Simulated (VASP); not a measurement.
# Si (Fd-3m) in VASP: notebook

Runs on Si. Level: LDA. Tasks: single point, relaxation of cell and atoms.

Program: VASP 6.6.1. These are calculated values, not measurements. Logs are shortened: lines on timing, memory, paths and dates and some standing lists are left out, and cuts for length are marked.

## Step 1: The cell of the first run

The structure is cubic, space group Fd-3m (No. 227). The conventional cell has a = 5.402 Å, b = 5.402 Å, c = 5.402 Å, α = 90.00°, β = 90.00°, γ = 90.00°. Within 3.1 Å of Si (site symmetry -43m) lie 4 Si at 2.34 Å.

## Step 2: Single point, LDA

INCAR

```
  PREC = Accurate
  ENCUT = 500
  EDIFF = 1E-6
  ISMEAR = 0
  SIGMA = 0.02
  LREAL = False
  LASPH = True
  NELM = 120
  ALGO = Normal
  ISIF = 2
  LWAVE = False
  LCHARG = True
  LELF = True
  LVHAR = True
  NBANDS = 11
  GGA_COMPAT = False
```

KPOINTS

```
regular mesh
0
Gamma
  12 12 12
```

POSCAR

```
Si
1.0
    0.0000000000      2.7009711439      2.7009711439
    2.7009711439      0.0000000000      2.7009711439
    2.7009711439      2.7009711439      0.0000000000
Si
2
Direct
    0.7500000000      0.7500000000      0.7500000000
    0.5000000000      0.5000000000      0.5000000000
```

Potentials or basis: VASP PAW LDA potentials, release 64 (Si).

Command:

```sh
cat potpaw_LDA.64/Si/POTCAR > POTCAR
mpirun -np 1 vasp_std > vasp.out
```

OUTCAR:

```text
PREC = Accurate
   ENCUT = 500
   EDIFF = 1E-6
   ISMEAR = 0
   LREAL = False
   LASPH = True
   NELM = 120
   ISIF = 2

 ion  position               nearest neighbor table
   1  0.750  0.750  0.750-   2 2.34   2 2.34   2 2.34   2 2.34
   2  0.500  0.500  0.500-   1 2.34   1 2.34   1 2.34   1 2.34

  LATTYP: Found a face centered cubic cell.
 ALAT       =     5.4019422878

  Lattice vectors:

 A1 = (   0.0000000000,   2.7009711439,   2.7009711439)
 A2 = (   2.7009711439,   0.0000000000,   2.7009711439)
 A3 = (   2.7009711439,   2.7009711439,   0.0000000000)

Analysis of symmetry for initial positions (statically):
=====================================================================
 Subroutine PRICEL returns:
 Original cell was already a primitive cell.

 Routine SETGRP: Setting up the symmetry group for a
 face centered cubic supercell.

 Subroutine GETGRP returns: Found 48 space group operations
 (whereof 24 operations were pure point group operations)
 out of a pool of 48 trial point group operations.

The static configuration has the point symmetry T_d .
 The point group associated with its full space group is O_h .

Analysis of symmetry for dynamics (positions and initial velocities):
=====================================================================
 Subroutine PRICEL returns:
 Original cell was already a primitive cell.

 Routine SETGRP: Setting up the symmetry group for a
 face centered cubic supercell.

 Subroutine GETGRP returns: Found 48 space group operations
 (whereof 24 operations were pure point group operations)
 out of a pool of 48 trial point group operations.

The dynamic configuration has the point symmetry T_d .
 The point group associated with its full space group is O_h .

 Subroutine INISYM returns: Found 48 space group operations
 (whereof 24 operations are pure point group operations),
 and found     1 'primitive' translations

----------------------------------------------------------------------------------------

                                     Primitive cell

  volume of cell :      39.4085

  direct lattice vectors                    reciprocal lattice vectors
     0.000000000  2.700971144  2.700971144    -0.185118601  0.185118601  0.185118601
     2.700971144  0.000000000  2.700971144     0.185118601 -0.185118601  0.185118601
     2.700971144  2.700971144  0.000000000     0.185118601  0.185118601 -0.185118601

  length of vectors
     3.819750023  3.819750023  3.819750023     0.320634823  0.320634823  0.320634823

  position of ions in fractional coordinates (direct lattice)
     0.750000000  0.750000000  0.750000000
[... 88 lines left out ...]
   PSTRESS=    0.0 pullay stress
   NELECT =       8.0000    total number of electrons
   NUPDOWN=      -1.0000    fix difference up-down
   EMIN   =  10.00;   EMAX   =-10.00  energy-range for DOS
   EFERMI =   0.00;   METHOD = LEGACY
   ISMEAR =     0;   SIGMA  =   0.02  broadening in eV -4-tet -1-fermi 0-gaus
   EFERMI_NEDOS =   21; number of points for ismear=-14 and -15
   IALGO  =     38    algorithm
   IMIX   =      4    mixing-type and parameters
     AMIX     =   0.40;   BMIX     =  1.00
     AMIX_MAG =   1.60;   BMIX_MAG =  1.00
  volume/ion in A,a.u.               =      19.70       132.97
  Fermi-wavevector in a.u.,A,eV,Ry     =   0.962147  1.818195 12.595285  0.925727
  Thomas-Fermi vector in A             =   2.091581
   LORBIT       =      0    0 simple, 1 ext, 2 COOP (PROOUT), +10 PAW based schemes
   GGA     = CA    functional components
   LHFCALC =     F    Hartree Fock is set to
   AEXX    =    0.0000 exact exchange contribution
   IVDW    =     0    specifies the selected vdW correction
   LEPSILON=     F    determine dielectric tensor
   LRPA    =     F    only Hartree local field effects (RPA)
 non-spin polarized calculation
 Gauss-broadening in eV      SIGMA  =   0.02
  energy-cutoff  :      500.00
  volume of cell :       39.41
 maximum number of plane-waves:      1018
   NGX = 13   NGY = 13   NGZ = 13

 number of electron       8.0000001 magnetization

 Free energy of the ion-electron system (eV)
  ---------------------------------------------------
  ext. energy  EPLUGINS =         0.00000000
  ---------------------------------------------------
  free energy    TOTEN  =       -11.91970220 eV

  energy without entropy =      -11.91970220  energy(sigma->0) =      -11.91970220

 E-fermi :   6.0934     XC(G=0):  -9.6658

 val. band max:        5.9332034380   @ k =   0.0000   0.0000   0.0000
 cond. band min:       6.3752303914   @ k =   0.4167   0.4167   0.0000
 fundamental gap:      0.4420269534
 Fermi energy:         6.0934144532

 k-point     1 :       0.0000    0.0000    0.0000
  band No.  band energies     occupation
      1      -6.1334      2.00000
      2       5.9332      2.00000
      3       5.9332      2.00000
      4       5.9332      2.00000
      5       8.4642      0.00000
      6       8.4642      0.00000
      7       8.4642      0.00000
      8       9.3255      0.00000
      9      13.6693      0.00000
     10      13.6693      0.00000
     11      13.6788      0.00000
[... 309 lines left out ...]
 k-point    24 :      -0.4167    0.1667    0.0000
  band No.  band energies     occupation
      1      -3.4789      2.00000
      2      -0.9115      2.00000
      3       2.8879      2.00000
      4       4.3205      2.00000
      5       8.0416      0.00000
      6       9.9521      0.00000
      7      10.2904      0.00000
      8      13.8668      0.00000
      9      14.4242      0.00000
     10      14.7072      0.00000
     11      17.0302      0.00000

 [... further k-points ...]

------------------------ aborting loop because EDIFF is reached ----------------------------------------

  FORCE on cell =-STRESS in cart. coord.  units (eV):
  Direction    XX          YY          ZZ          XY          YZ          ZX
  --------------------------------------------------------------------------------------
  -------------------------------------------------------------------------------------
  Total        0.0115499      0.0115499      0.0115499     -0.0000000     -0.0000000      0.0000000
  in kB        0.4695681      0.4695681      0.4695681     -0.0000000     -0.0000000      0.0000000
  external PRESSURE =       0.4695681 kB  Pullay stress =       0.0000000 kB

 VOLUME and BASIS-vectors are now :
 -----------------------------------------------------------------------------
  energy-cutoff  :      500.00
  volume of cell :       39.41
      direct lattice vectors                 reciprocal lattice vectors
     0.000000000  2.700971144  2.700971144    -0.185118601  0.185118601  0.185118601
     2.700971144  0.000000000  2.700971144     0.185118601 -0.185118601  0.185118601
     2.700971144  2.700971144  0.000000000     0.185118601  0.185118601 -0.185118601

 POSITION                                       TOTAL-FORCE (eV/Angst)
 -----------------------------------------------------------------------------------
      4.05146      4.05146      4.05146        -0.000000     -0.000000     -0.000000
      2.70097      2.70097      2.70097         0.000000      0.000000      0.000000
 -----------------------------------------------------------------------------------
    total drift:                                0.000000      0.000000     -0.000000

  FREE ENERGIE OF THE ION-ELECTRON SYSTEM (eV)
  ---------------------------------------------------
  free  energy   TOTEN  =       -11.9197021960 eV

  energy  without entropy=      -11.9197021960  energy(sigma->0) =      -11.91970220
```

OSZICAR:

```text
N       E                     dE             d eps       ncg     rms          rms(c)
DAV:   1     0.749968591994E+01    0.74997E+01   -0.31816E+03  1584   0.569E+02
DAV:   2    -0.115789909348E+02   -0.19079E+02   -0.18245E+02  2126   0.858E+01
DAV:   3    -0.121861669611E+02   -0.60718E+00   -0.60557E+00  2037   0.138E+01
DAV:   4    -0.121911675819E+02   -0.50006E-02   -0.49999E-02  1925   0.157E+00
DAV:   5    -0.121912176194E+02   -0.50037E-04   -0.50037E-04  2015   0.146E-01    0.511E+00
DAV:   6    -0.120039922102E+02    0.18723E+00   -0.10919E-01  1808   0.131E+00    0.306E+00
DAV:   7    -0.119195452125E+02    0.84447E-01   -0.19257E-01  1816   0.179E+00    0.243E-01
DAV:   8    -0.119197224349E+02   -0.17722E-03   -0.80905E-03  1833   0.491E-01    0.829E-02
DAV:   9    -0.119196971477E+02    0.25287E-04   -0.21567E-04  1938   0.789E-02    0.631E-02
DAV:  10    -0.119197023572E+02   -0.52096E-05   -0.16039E-05  1864   0.234E-02    0.275E-02
DAV:  11    -0.119197021960E+02    0.16128E-06   -0.92227E-07  1283   0.514E-03
   1 F= -.11919702E+02 E0= -.11919702E+02  d E =-.265352E-32
```

Run time: 26 s. Hardware: 1 thread of Intel Xeon 8481C, shared host; peak memory 0.14 GiB.

Results:

| Quantity | Value |
| --- | --- |
| Free energy | -11.9197 eV |
| Pressure | 0.0 GPa |
| Band gap on the k mesh | 0.44 eV (least direct gap 2.53 eV) |

A k mesh can miss the band edges.

## Step 3: Relaxation of cell and atoms, LDA

INCAR

```
PREC = Accurate
ENCUT = 500
EDIFF = 1E-7
ISMEAR = 0
SIGMA = 0.02
LREAL = False
LASPH = True
NELM = 120
ALGO = Normal
ISIF = 3
LWAVE = False
LCHARG = False
IBRION = 2
NSW = 100
EDIFFG = -0.005
GGA_COMPAT = False
NELMIN = 4
```

KPOINTS

```
Automatic mesh
0
Gamma
  12 12 12
```

POSCAR is that of step 2.

Potentials or basis: VASP PAW LDA potentials, release 64 (Si).

Command:

```sh
cat potpaw_LDA.64/Si/POTCAR > POTCAR
mpirun -np 1 vasp_std > vasp.out
```

OUTCAR:

```text
PREC = Accurate
   ENCUT = 500
   EDIFF = 1E-7
   ISMEAR = 0
   LREAL = False
   LASPH = True
   NELM = 120
   ISIF = 3
   IBRION = 2
   NSW = 100
   EDIFFG = -0.005
   NELMIN = 4

 ion  position               nearest neighbor table
   1  0.750  0.750  0.750-   2 2.34   2 2.34   2 2.34   2 2.34
   2  0.500  0.500  0.500-   1 2.34   1 2.34   1 2.34   1 2.34

  LATTYP: Found a face centered cubic cell.
 ALAT       =     5.4019422878

  Lattice vectors:

 A1 = (   0.0000000000,   2.7009711439,   2.7009711439)
 A2 = (   2.7009711439,   0.0000000000,   2.7009711439)
 A3 = (   2.7009711439,   2.7009711439,   0.0000000000)

Analysis of symmetry for initial positions (statically):
=====================================================================
 Subroutine PRICEL returns:
 Original cell was already a primitive cell.

 Routine SETGRP: Setting up the symmetry group for a
 face centered cubic supercell.

 Subroutine GETGRP returns: Found 48 space group operations
 (whereof 24 operations were pure point group operations)
 out of a pool of 48 trial point group operations.

The static configuration has the point symmetry T_d .
 The point group associated with its full space group is O_h .

Analysis of symmetry for dynamics (positions and initial velocities):
=====================================================================
 Subroutine PRICEL returns:
 Original cell was already a primitive cell.

 Routine SETGRP: Setting up the symmetry group for a
 face centered cubic supercell.

 Subroutine GETGRP returns: Found 48 space group operations
 (whereof 24 operations were pure point group operations)
 out of a pool of 48 trial point group operations.

The dynamic configuration has the point symmetry T_d .
 The point group associated with its full space group is O_h .

 Subroutine INISYM returns: Found 48 space group operations
 (whereof 24 operations are pure point group operations),
 and found     1 'primitive' translations

----------------------------------------------------------------------------------------

                                     Primitive cell

  volume of cell :      39.4085

  direct lattice vectors                    reciprocal lattice vectors
     0.000000000  2.700971144  2.700971144    -0.185118601  0.185118601  0.185118601
     2.700971144  0.000000000  2.700971144     0.185118601 -0.185118601  0.185118601
     2.700971144  2.700971144  0.000000000     0.185118601  0.185118601 -0.185118601

  length of vectors
     3.819750023  3.819750023  3.819750023     0.320634823  0.320634823  0.320634823

  position of ions in fractional coordinates (direct lattice)
     0.750000000  0.750000000  0.750000000
     0.500000000  0.500000000  0.500000000

  ion indices of the primitive-cell ions
   primitive index   ion index
[... 105 lines left out ...]
 conjugate gradient relaxation of ions
 non-spin polarized calculation
 Gauss-broadening in eV      SIGMA  =   0.02
  energy-cutoff  :      500.00
  volume of cell :       39.41
 maximum number of plane-waves:      1018
   NGX = 13   NGY = 13   NGZ = 13

--------------------------------------- Ionic step        1  -------------------------------------------

 number of electron       8.0000001 magnetization

 Free energy of the ion-electron system (eV)
  ---------------------------------------------------
  ext. energy  EPLUGINS =         0.00000000
  ---------------------------------------------------
  free energy    TOTEN  =       -11.91970220 eV

  energy without entropy =      -11.91970220  energy(sigma->0) =      -11.91970220

------------------------ aborting loop because EDIFF is reached ----------------------------------------

  FORCE on cell =-STRESS in cart. coord.  units (eV):
  Direction    XX          YY          ZZ          XY          YZ          ZX
  --------------------------------------------------------------------------------------
  -------------------------------------------------------------------------------------
  Total        0.0115384      0.0115384      0.0115384      0.0000000     -0.0000000     -0.0000000
  in kB        0.4691021      0.4691021      0.4691021      0.0000000     -0.0000000     -0.0000000
  external PRESSURE =       0.4691021 kB  Pullay stress =       0.0000000 kB

 VOLUME and BASIS-vectors are now :
 -----------------------------------------------------------------------------
  energy-cutoff  :      500.00
  volume of cell :       39.41
      direct lattice vectors                 reciprocal lattice vectors
     0.000000000  2.700971144  2.700971144    -0.185118601  0.185118601  0.185118601
     2.700971144  0.000000000  2.700971144     0.185118601 -0.185118601  0.185118601
     2.700971144  2.700971144  0.000000000     0.185118601  0.185118601 -0.185118601

 POSITION                                       TOTAL-FORCE (eV/Angst)
 -----------------------------------------------------------------------------------
      4.05146      4.05146      4.05146         0.000000      0.000000      0.000000
      2.70097      2.70097      2.70097        -0.000000     -0.000000     -0.000000
 -----------------------------------------------------------------------------------
    total drift:                                0.000000      0.000000     -0.000000

  FREE ENERGIE OF THE ION-ELECTRON SYSTEM (eV)
  ---------------------------------------------------
  free  energy   TOTEN  =       -11.9197022017 eV

  energy  without entropy=      -11.9197022017  energy(sigma->0) =      -11.91970220

--------------------------------------- Ionic step        2  -------------------------------------------

 number of electron       8.0000001 magnetization

 Free energy of the ion-electron system (eV)
  ---------------------------------------------------
  ext. energy  EPLUGINS =         0.00000000
  ---------------------------------------------------
  free energy    TOTEN  =       -11.91970333 eV

  energy without entropy =      -11.91970333  energy(sigma->0) =      -11.91970333

 E-fermi :   6.0096     XC(G=0):  -9.6626

 val. band max:        5.9246330490   @ k =   0.0000   0.0000   0.0000
 cond. band min:       6.3680636625   @ k =   0.4167   0.4167   0.0000
 fundamental gap:      0.4434306134
 Fermi energy:         6.0096161255

 k-point     1 :       0.0000    0.0000    0.0000
  band No.  band energies     occupation
      1      -6.1362      2.00000
      2       5.9246      2.00000
      3       5.9246      2.00000
      4       5.9246      2.00000
      5       8.4552      0.00000
      6       8.4552      0.00000
      7       8.4552      0.00000
      8       9.3073      0.00000
[... 243 lines left out ...]
 k-point    24 :      -0.4167    0.1667    0.0000
  band No.  band energies     occupation
      1      -3.4840      2.00000
      2      -0.9167      2.00000
      3       2.8812      2.00000
      4       4.3131      2.00000
      5       8.0326      0.00000
      6       9.9415      0.00000
      7      10.2813      0.00000
      8      13.8548      0.00000

 [... further k-points ...]

------------------------ aborting loop because EDIFF is reached ----------------------------------------

  FORCE on cell =-STRESS in cart. coord.  units (eV):
  Direction    XX          YY          ZZ          XY          YZ          ZX
  --------------------------------------------------------------------------------------
  -------------------------------------------------------------------------------------
  Total       -0.0085845     -0.0085845     -0.0085845      0.0000000      0.0000000      0.0000000
  in kB       -0.3487166     -0.3487166     -0.3487166      0.0000000      0.0000000      0.0000000
  external PRESSURE =      -0.3487166 kB  Pullay stress =       0.0000000 kB

 VOLUME and BASIS-vectors are now :
 -----------------------------------------------------------------------------
  energy-cutoff  :      500.00
  volume of cell :       39.44
      direct lattice vectors                 reciprocal lattice vectors
    -0.000000000  2.701722884  2.701722884    -0.185067093  0.185067093  0.185067093
     2.701722884 -0.000000000  2.701722884     0.185067093 -0.185067093  0.185067093
     2.701722884  2.701722884 -0.000000000     0.185067093  0.185067093 -0.185067093

 POSITION                                       TOTAL-FORCE (eV/Angst)
 -----------------------------------------------------------------------------------
      4.05258      4.05258      4.05258        -0.000000     -0.000000     -0.000000
      2.70172      2.70172      2.70172         0.000000      0.000000      0.000000
 -----------------------------------------------------------------------------------
    total drift:                                0.000000      0.000000     -0.000000

  FREE ENERGIE OF THE ION-ELECTRON SYSTEM (eV)
  ---------------------------------------------------
  free  energy   TOTEN  =       -11.9197033270 eV

  energy  without entropy=      -11.9197033270  energy(sigma->0) =      -11.91970333

 reached required accuracy - stopping structural energy minimisation
```

CONTCAR:

```text
Si
   1.00000000000000
    -0.0000000000000000    2.7017228841209930    2.7017228841209930
     2.7017228841209930   -0.0000000000000000    2.7017228841209930
     2.7017228841209930    2.7017228841209930   -0.0000000000000000
  Si
     2
Direct
     0.7500000000000000    0.7500000000000000    0.7500000000000000
     0.5000000000000000    0.5000000000000000    0.5000000000000000

  0.00000000E+00  0.00000000E+00  0.00000000E+00
  0.00000000E+00  0.00000000E+00  0.00000000E+00
```

Wall time 22 s (1 thread of Intel Xeon (Emerald Rapids), shared host); peak memory 0.14 GiB.

Results:

* Free energy: -11.9197 eV
* Relaxed volume: 19.72 Å³/atom
* Relaxed cell: a = 3.821 Å, b = 3.821 Å, c = 3.821 Å, α = 60.00°, β = 60.00°, γ = 60.00°
* Space group after relaxing (to 0.1 Å): Fd-3m (No. 227)
* Energy gained by relaxing: 0.0 meV/atom
* Ionic steps: 2
* Pressure after relaxing: 0.0 GPa
* Band gap on the k mesh: 0.44 eV (least direct gap 2.53 eV)

Final structure:
```
CELL_PARAMETERS angstrom
0.00000 2.70172 2.70172
2.70172 0.00000 2.70172
2.70172 2.70172 0.00000
ATOMIC_POSITIONS crystal
Si 0.75000 0.75000 0.75000
Si 0.50000 0.50000 0.50000
```

A k mesh can miss the band edges.
